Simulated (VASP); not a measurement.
Runs of VASP 6.6.1 on Sn. The structure is that of space group Im-3m (No. 229), or close to it. The cells are those of the table. This isn't the form of Sn at room conditions, which is tetragonal (white tin).

```tsv
task	level	potentials or basis	cell	cutoff (eV)	gap on the mesh (eV)	pressure (GPa)
single point	r2SCAN	VASP PAW PBE potentials, release 64 (Sn_d)	a = 2.365 Å, angles 109.5°, 1 atom	550	none	535.3
single point	LDA	VASP PAW LDA potentials, release 64 (Sn_d)	a = 2.630 Å, angles 109.5°, 1 atom	500	none	(a)
single point	LDA	VASP PAW LDA potentials, release 64 (Sn_d)	a = 2.917 Å, angles 109.5°, 1 atom	500	none	34.7
relaxation of cell and atoms	LDA	VASP PAW LDA potentials, release 64 (Sn_d)	relaxed from a = 3.313 Å, angles 109.5°, 1 atom	500	none	0.0
```

Alike in all rows: no spin polarisation; k mesh 14 × 14 × 14; smearing fermi-dirac 0.08 eV.

Q: Estimate the missing entries.

A: (a) 153.0.

Caveats: spin-orbit coupling is left out, which moves the levels of the heavy elements; the cell stands under pressure (at least some runs); the PAW data sets were made with another functional, which shifts forces and pressure a little (at least some runs).

A k mesh can miss the band edges, and the runs leave out spin-orbit coupling on Sn.

A gap of «none» marks levels without a gap at the run's occupations.

Wall times: LDA single point (2 runs), 9.5 to 11 s each; LDA cell relaxation, 27 s; r2SCAN single point, 44 s. They ran on one MPI rank of Intel Xeon (Emerald Rapids) or Intel Xeon 8481C. Launch command: `mpirun -np 1 vasp_std > vasp.out`. This isn't a like-for-like benchmark. The hosts were shared with other jobs, which can slow a run.
